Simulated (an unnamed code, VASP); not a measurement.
# Two plane-wave programs on PbO2

```
CELL_PARAMETERS angstrom
-2.09032 2.09032 5.37522
2.09032 -2.09032 5.37522
2.09032 2.09032 -5.37522
ATOMIC_POSITIONS crystal
Pb 0.00000 0.00000 0.00000
Pb 0.75000 0.25000 0.50000
O 0.79877 0.79877 0.00000
O 0.20123 0.20123 0.00000
O 0.95123 0.45123 0.50000
O 0.54877 0.04877 0.50000
```

Alike in both runs: functional LDA; k mesh 12 × 12 × 12; occupations gaussian, width 0.1 eV; no spin polarisation.

The unnamed code relaxed the structure, and its values are those at the end. VASP's run is a single point on that final structure, the one shown.

|  | VASP | unnamed code |
| --- | --- | --- |
| version | VASP 6.6.1 | unnamed code |
| potentials or method | VASP PAW LDA potentials, release 64 (Pb_d, O), cutoff 520 eV | scalar-relativistic, plane waves, PAW |
| valence electrons in the cell | 52 | 52 |

|  | VASP | unnamed code | unnamed code less VASP |
| --- | --- | --- | --- |
| gap on the k mesh at the Fermi level (eV) | none | none | - |
| pressure (GPa) | 0.4 | 0.0 | -0.40 |
| rms of the force components (eV/Å) | 0.009 | 0.003 | -0.0058 |

LDA's correlation is that of Perdew and Zunger in VASP and of Perdew and Wang (1992) in the unnamed code. A gap of «none» marks a metal or a gap that the smearing closes.

Neither program's run includes spin-orbit coupling.

How long it took:

|  | unnamed code | VASP |
| --- | --- | --- |
| wall time | 46 s | not given |
| run on | 2 threads | 1 core |
| processor | virtual AMD Turin (Zen 5) | Intel Xeon Platinum 8559C (Emerald Rapids) |
| launch command | `dft run input.yaml --threads 2 --pin off --max-ram 5120MiB --backend cpu --events-out ev --progress --plain --runs-dir out` | `mpirun -np 1 vasp_std > vasp.out` |

Each run was timed once on a shared host, so it is rough. The unnamed code's time covers its whole relaxation, of 5 steps. The unnamed code was a development build. These times show the scale of the cost.
